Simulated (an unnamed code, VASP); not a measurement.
**One calculation of MnS, two programs**

INCAR

```
  PREC = Accurate
  ENCUT = 520
  EDIFF = 1E-7
  ISMEAR = 0
  SIGMA = 0.05
  LREAL = F
  LASPH = T
  NELM = 150
  ALGO = Normal
  ISIF = 2
  LWAVE = F
  LCHARG = F
  ISPIN = 2
  MAGMOM = 5 -5 0 0
  LORBIT = 11
  LMAXMIX = 4
  LDAU = T
  LDAUTYPE = 2
  LDAUL = 2 -1
  LDAUU = 3.9 0
  LDAUJ = 0 0
  LDAUPRINT = 1
  GGA = PE
  NBANDS = 31
```

The input KPOINTS:

```
Automatic mesh
0
Gamma
  4 4 3
```

Contents of POSCAR:

```
MnS
1.0
    0.0000000000      2.6543123046     -2.6543123046
    0.0000000000      2.6543123046      2.6543123046
    5.3086246092      0.0000000000      0.0000000000
Mn S
2 2
Direct
    0.0000000000      0.0000000000      0.0000000000
    0.5000000000      0.5000000000      0.5000000000
    0.0000000000      1.0000000000      0.5000000000
    0.5000000000      1.5000000000      1.0000000000
```

Input for the unnamed code:

```yaml
crystal:
  lattice:
    - [0.0, 2.6543123046, -2.6543123046]
    - [0.0, 2.6543123046, 2.6543123046]
    - [5.3086246092, 0.0, 0.0]
  atoms:
    - { symbol: Mn, position: [0.0, 0.0, 0.0], spin: 5.0 }
    - { symbol: S, position: [0.0, 1.0, 0.5] }
    - { symbol: Mn, position: [0.5, 0.5, 0.5], spin: -5.0 }
    - { symbol: S, position: [0.5, 1.5, 1.0] }
basis:
  ecutwfc: 420
  ecutrho_ratio: 4
kpoints:
  mp_grid: { grid: [4, 4, 3] }
hamiltonian:
  xc: pbe
  hubbard: { sites: [{ species: Mn, l: d, u_eff: 3.9 }] }
scf:
  occupations: { method: gaussian, width: 0.05 }
output:
  forces: true
  stress: true
  eigenvalues: true
  populations: true
  hubbard: { sites: [{ species: Mn, l: d }] }
magnetization:
  spin_polarized: true
```

Alike in both runs: task single point; functional PBE; k mesh 4 × 4 × 3; occupations gaussian, width 0.05 eV; collinear spin; Hubbard terms Mn d U = 3.9 eV.

```csv
,VASP,unnamed code
version,VASP 6.6.1,unnamed code
potentials or method,"VASP PAW PBE potentials, release 64 (Mn_pv, S)","scalar-relativistic, plane waves, PAW"
plane-wave cutoff (eV),520,420
valence electrons in the cell,38,42
```

The unnamed code gave:

```
gap on the k mesh at the Fermi level (eV)                     : 1.00
least direct gap on the mesh (eV)                             : 2.40
pressure (GPa)                                                : -0.4
net moment per atom (μB)                                      : 0.00
size of the moment on the site where the two differ most (μB) : 4.52
```

Problem. Which values does VASP return?

Solution. gap on the k mesh at the Fermi level (eV): 1.14; least direct gap on the mesh (eV): 2.50; pressure (GPa): -1.0; net moment per atom (μB): 0.00; size of the moment on the site where the two differ most (μB): 4.59.

Site moments also hang on the region over which each program counts them. The programs project onto different local orbitals, so the same U acts differently, and such runs can settle in different states. VASP's potentials hold 38 valence electrons a cell and the unnamed code's 42, so a difference there can come from the potentials and not from the codes.

Time and hardware:

|  | unnamed code | VASP |
| --- | --- | --- |
| wall time | 2.8 s | not given |
| run on | 2 threads | 1 core |
| processor | Arm Neoverse V2 | virtual AMD Turin |
| launch command | `dft run input.yaml --threads 2 --pin off --max-ram 5120MiB --backend cpu --events-out ev --progress --plain --runs-dir out` | `mpirun -np 1 vasp_std > vasp.out` |

Each time is that of a single run on a host shared with other jobs, which can slow it. A run may also have computed things that aren't shown. The unnamed code was a development build. These times show the scale of the cost.
